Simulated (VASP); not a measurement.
# HfMo14 (a cell with a defect) in VASP: further runs, part 2 of 2

VASP 6.6.1. The steps go on from the part before.

## Step 3: Single point, PBE

The input, INCAR:

```
SYSTEM = HfMo14
  PREC = Accurate
  ENCUT = 400
  EDIFF = 1E-6
  ISMEAR = 1
  SIGMA = 0.1
  LREAL = .FALSE.
  LASPH = .TRUE.
  NELM = 120
  ALGO = Normal
  ISIF = 2
  LWAVE = .FALSE.
  LCHARG = .TRUE.
  GGA = PE
  LELF = .TRUE.
  LVHAR = .TRUE.
  NBANDS = 116
  GGA_COMPAT = .FALSE.
```

The input, KPOINTS:

```
regular mesh
0
G
  3 3 3
  0 0 0
```

The input, POSCAR:

```
HfMo14
1.0
    6.3226243300      0.0000000000      0.0000000000
    0.0000000000      6.3226243300      0.0000000000
    0.0000000000      0.0000000000      6.3226243300
Mo Hf
14 1
Direct
   -0.0001184635     -0.0006128784     -0.0005548329
    0.0019675374      0.0017022995      0.5025528695
    0.2411503389      0.2406540260      0.7675567528
    0.0019964811      0.5027308020      0.0015420812
    0.2409801564      0.7678123429      0.2403830942
   -0.0189649098      0.5074348613      0.5075074577
    0.2473322656      0.7394418450      0.7392218414
    0.5030434886      0.0017043556      0.0014879897
    0.7677902002      0.2408224687      0.2407354795
    0.5076751096     -0.0186727842      0.5072188118
    0.7399100051      0.2467812286      0.7394682581
    0.5079344956      0.5074320144     -0.0193792947
    0.7398097302      0.7395631554      0.2468196620
    0.7481630654      0.7478318738      0.7475577787
    0.3212773516      0.3216844610      0.3209812720
```

Potentials or basis: VASP PAW PBE potentials, release 64 (Mo_sv, Hf_pv).

Started as:

```sh
> cat potpaw_PBE.64/Mo_sv/POTCAR potpaw_PBE.64/Hf_pv/POTCAR > POTCAR
> mpirun -np 1 vasp_std > vasp.out
```

OUTCAR:

```text
SYSTEM = HfMo14
   PREC = Accurate
   ENCUT = 400
   EDIFF = 1E-6
   ISMEAR = 1
   LREAL = .FALSE.
   LASPH = .TRUE.
   NELM = 120
   ISIF = 2
   GGA = PE

 ion  position               nearest neighbor table
   1  1.000  0.999  0.999-   5 2.61   3 2.61   9 2.61  14 2.76  13 2.80  11 2.80   7 2.80   4 3.14
                             8 3.14   2 3.14   2 3.18   8 3.18   4 3.18  15 3.52
   2  0.002  0.002  0.503-   5 2.69   9 2.69   3 2.72  11 2.72   7 2.72  14 2.75  13 2.85  15 3.08
                            10 3.13   6 3.13   1 3.14   1 3.18  10 3.20   6 3.20
   3  0.241  0.241  0.768-   1 2.61   8 2.69   4 2.69   2 2.72  12 2.74  10 2.87   6 2.87  15 2.91
                            11 3.16   7 3.16   7 3.17  11 3.17  15 3.57
   4  0.002  0.503  0.002-   3 2.69   9 2.69   5 2.72  13 2.72   7 2.72  14 2.75  11 2.85  15 3.08
                             6 3.13  12 3.13   1 3.14   1 3.18  12 3.20   6 3.20
   5  0.241  0.768  0.240-   1 2.61   8 2.69   2 2.69   4 2.72  10 2.74  12 2.87   6 2.87  15 2.91
                            13 3.16   7 3.16   7 3.17  13 3.17  15 3.58
   6  0.981  0.507  0.508-  14 2.60   7 2.67  11 2.68  13 2.68  15 2.72   9 2.74   3 2.87   5 2.87
                             4 3.13   2 3.13   2 3.20   4 3.20
   7  0.247  0.739  0.739-   6 2.67  12 2.68  10 2.68   2 2.72   4 2.72   1 2.80   8 2.85  14 3.16
                             3 3.16   5 3.16  14 3.17   5 3.17   3 3.17
   8  0.503  0.002  0.001-   3 2.69   5 2.69   9 2.72  11 2.72  13 2.72  14 2.75   7 2.85  15 3.08
                            10 3.13  12 3.13   1 3.14   1 3.18  10 3.20  12 3.20
   9  0.768  0.241  0.241-   1 2.61   2 2.69   4 2.69   8 2.72   6 2.74  10 2.87  12 2.87  15 2.91
                            11 3.16  13 3.16  13 3.17  11 3.17  15 3.57
  10  0.508  0.981  0.507-  14 2.61  11 2.67   7 2.68  13 2.68  15 2.72   5 2.74   9 2.87   3 2.87
                             8 3.13   2 3.13   2 3.20   8 3.20
  11  0.740  0.247  0.739-  10 2.67   6 2.68  12 2.68   8 2.72   2 2.72   1 2.80   4 2.85  14 3.16
                             9 3.16   3 3.16  14 3.17   3 3.17   9 3.17
  12  0.508  0.507  0.981-  14 2.61  13 2.67  11 2.68   7 2.68  15 2.72   3 2.74   9 2.87   5 2.87
                             4 3.13   8 3.13   8 3.20   4 3.20
  13  0.740  0.740  0.247-  12 2.67   6 2.68  10 2.68   8 2.72   4 2.72   1 2.80   2 2.85  14 3.16
                             9 3.16   5 3.16  14 3.17   5 3.17   9 3.17
  14  0.748  0.748  0.748-   6 2.60  12 2.61  10 2.61   2 2.75   4 2.75   8 2.75   1 2.76  11 3.16
                             7 3.16  13 3.16  13 3.17   7 3.17  11 3.17
  15  0.321  0.322  0.321-   6 2.72  12 2.72  10 2.72   5 2.91   9 2.91   3 2.91   4 3.08   2 3.08
[... 204 lines left out ...]
 cond. band min:      10.8867739061   @ k =   0.0000   0.0000   0.0000
 fundamental gap:      0.0796044064
 Fermi energy:        10.8781814615

 k-point     1 :       0.0000    0.0000    0.0000
  band No.  band energies     occupation
      1     -50.0810      2.00000
      2     -49.9352      2.00000
      3     -49.9348      2.00000
      4     -49.8851      2.00000
      5     -49.8847      2.00000
      6     -49.8843      2.00000
[... 1641 lines left out ...]
    114      12.5126     -0.00000
    115      12.6531     -0.00000
 [bands above 115 left out]

------------------------ aborting loop because EDIFF is reached ----------------------------------------

  FORCE on cell =-STRESS in cart. coord.  units (eV):
  Direction    XX          YY          ZZ          XY          YZ          ZX
  --------------------------------------------------------------------------------------
  -------------------------------------------------------------------------------------
  Total       -2.1163552     -2.1071229     -2.1258624     -5.0053915     -5.0079151     -4.9964465
  in kB      -13.4155044    -13.3569813    -13.4757704    -31.7290082    -31.7450053    -31.6723066
  external PRESSURE =     -13.4160854 kB  Pullay stress =       0.0000000 kB

 VOLUME and BASIS-vectors are now :
 -----------------------------------------------------------------------------
  energy-cutoff  :      400.00
  volume of cell :      252.75
      direct lattice vectors                 reciprocal lattice vectors
     6.322624330  0.000000000  0.000000000     0.158162173  0.000000000  0.000000000
     0.000000000  6.322624330  0.000000000     0.000000000  0.158162173  0.000000000
     0.000000000  0.000000000  6.322624330     0.000000000  0.000000000  0.158162173

 POSITION                                       TOTAL-FORCE (eV/Angst)
 -----------------------------------------------------------------------------------
      6.32188      6.31875      6.31912         0.054712      0.071456      0.054944
      0.01244      0.01076      3.17745         0.023650      0.022535      0.067186
      1.52470      1.52156      4.85297         0.044334      0.053403     -0.011521
      0.01262      3.17858      0.00975         0.023872      0.068999      0.025215
      1.52363      4.85459      1.51985         0.051956     -0.006726      0.057376
      6.20272      3.20832      3.20878         0.114994      0.037049      0.021664
      1.56379      4.67521      4.67382         0.026578      0.006992      0.003671
      3.18056      0.01078      0.00941         0.066249      0.022825      0.026122
      4.85445      1.52263      1.52208        -0.001019      0.044750      0.041293
      3.20984      6.20456      3.20695         0.038938      0.091371      0.037192
      4.67817      1.56031      4.67538         0.002727      0.033906      0.003571
      3.21148      3.20830      6.20010         0.024985      0.037966      0.112956
      4.67754      4.67598      1.56055        -0.000017      0.004926      0.025585
      4.73035      4.72826      4.72653         0.008183      0.017903      0.018757
      2.03132      2.03389      2.02944        -0.480142     -0.507355     -0.484011
 -----------------------------------------------------------------------------------
    total drift:                               -0.000726     -0.000442     -0.000451

  FREE ENERGIE OF THE ION-ELECTRON SYSTEM (eV)
  ---------------------------------------------------
  free  energy   TOTEN  =      -160.0091811451 eV

  energy  without entropy=     -160.0038977437  energy(sigma->0) =     -160.00742001
```

stdout:

```text
POSCAR found type information on POSCAR MoHf
 POSCAR found :  2 types and      15 ions
 scaLAPACK will be used
 LDA part: xc-table for (Slater+PW92), standard interpolation
 POSCAR, INCAR and KPOINTS ok, starting setup
 FFT: planning ... GRIDC
 FFT: planning ... GRID_SOFT
 FFT: planning ... GRID
 WAVECAR not read
 entering main loop
```

Run time: 7.8 min. Hardware: 1 thread of Intel Xeon Platinum 8259CL at 2.50GHz (Skylake/Cascade Lake), shared host; peak memory 0.38 GiB.

What came out:

| Item | Value |
| --- | --- |
| Free energy | -160.0092 eV |
| Pressure | -1.3 GPa |
| Largest force | 0.850 eV/Å |
| Band gap on the k mesh | zero (bands 103 and 104 overlap by 0.76 eV) |

Forces on the atoms (eV/Å):
```
Mo   0.055  0.071  0.055
Mo   0.024  0.023  0.067
Mo   0.044  0.053 -0.012
Mo   0.024  0.069  0.025
Mo   0.052 -0.007  0.057
Mo   0.115  0.037  0.022
Mo   0.027  0.007  0.004
Mo   0.066  0.023  0.026
Mo  -0.001  0.045  0.041
Mo   0.039  0.091  0.037
Mo   0.003  0.034  0.004
Mo   0.025  0.038  0.113
Mo   0.000  0.005  0.026
Mo   0.008  0.018  0.019
Hf  -0.480 -0.507 -0.484
```

Stress tensor (GPa, compression positive):
```
-1.34 -3.17 -3.17
-3.17 -1.34 -3.17
-3.17 -3.17 -1.35
```

Caveat: spin-orbit coupling is left out, which moves the levels of the heavy elements.

The gap in the log of VASP goes by the Fermi energy; the results here count the filled bands.